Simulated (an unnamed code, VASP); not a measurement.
**CoO: VASP beside the unnamed code**

File INCAR:

```
SYSTEM = CoO
ALGO = Normal
EDIFF = 1E-6
ENCUT = 700
GGA = PE
GGA_COMPAT = .False.
ISIF = 2
ISMEAR = 0
LASPH = .True.
LCHARG = .False.
LDAU = .True.
LDAUJ = 0 0
LDAUL = 2 -1
LDAUPRINT = 1
LDAUTYPE = 2
LDAUU = 3.32 0
LMAXMIX = 4
LREAL = .False.
LWAVE = .False.
NBANDS = 18
NELM = 200
PREC = Accurate
SIGMA = 0.02
```

KPOINTS

```
k-points
0
Gamma
  12 12 12
  0 0 0
```

Contents of POSCAR:

```
CoO
1.0
   -1.5080001529      1.5080001529      2.1072499549
    1.5080001529     -1.5080001529      2.1072499549
    1.5080001529      1.5080001529     -2.1072499549
Co O
1 1
Direct
    0.0000000000      0.0000000000      0.0000000000
    0.5000000000      0.5000000000      0.0000000000
```

Input for the unnamed code:

```yaml
crystal:
  lattice:
    - [-1.5080001529, 1.5080001529, 2.1072499549]
    - [1.5080001529, -1.5080001529, 2.1072499549]
    - [1.5080001529, 1.5080001529, -2.1072499549]
  atoms:
    - { symbol: Co, position: [0.0, 0.0, 0.0] }
    - { symbol: O, position: [0.5, 0.5, 0.0] }
basis:
  ecutwfc: 420
kpoints:
  mp_grid: { grid: [12, 12, 12] }
hamiltonian:
  xc: pbe
  hubbard: { sites: [{ species: Co, l: d, u_eff: 3.32 }] }
scf:
  occupations: { method: gaussian, width: 0.02 }
output:
  forces: true
  stress: true
  eigenvalues: true
```

Alike in both runs: task single point; functional PBE; k mesh 12 × 12 × 12; occupations gaussian, width 0.02 eV; no spin polarisation; Hubbard terms Co d U = 3.32 eV.

```csv
,VASP,unnamed code
version,VASP 6.6.1,unnamed code
potentials or method,"VASP PAW PBE potentials, release 64 (Co_sv, O)","scalar-relativistic, plane waves, PAW"
plane-wave cutoff (eV),700,420
valence electrons in the cell,23,23
```

```csv
,VASP,unnamed code,unnamed code less VASP
gap on the k mesh at the Fermi level (eV),none,none,-
pressure (GPa),-18.3,-17.4,+0.96
"traceless stress, the component that is largest in VASP (GPa)",-0.25,-0.41,-0.156
```

The programs project onto different local orbitals, so the same U acts differently, and such runs can settle in different states. A gap of «none» marks a metal or a gap that the smearing closes. The unnamed code's warnings: filled band counts differ across k points.

Run times:

- unnamed code: 5.1 s of wall time on 1 thread of an Arm Neoverse V2, started by `dft run input.yaml --threads 1 --pin off --max-ram 2560MiB --backend cpu --events-out ev --progress --plain --runs-dir out`.

Each run was timed once on a shared host, so it is rough. A time includes anything else that the run computed. The unnamed code was a development build.
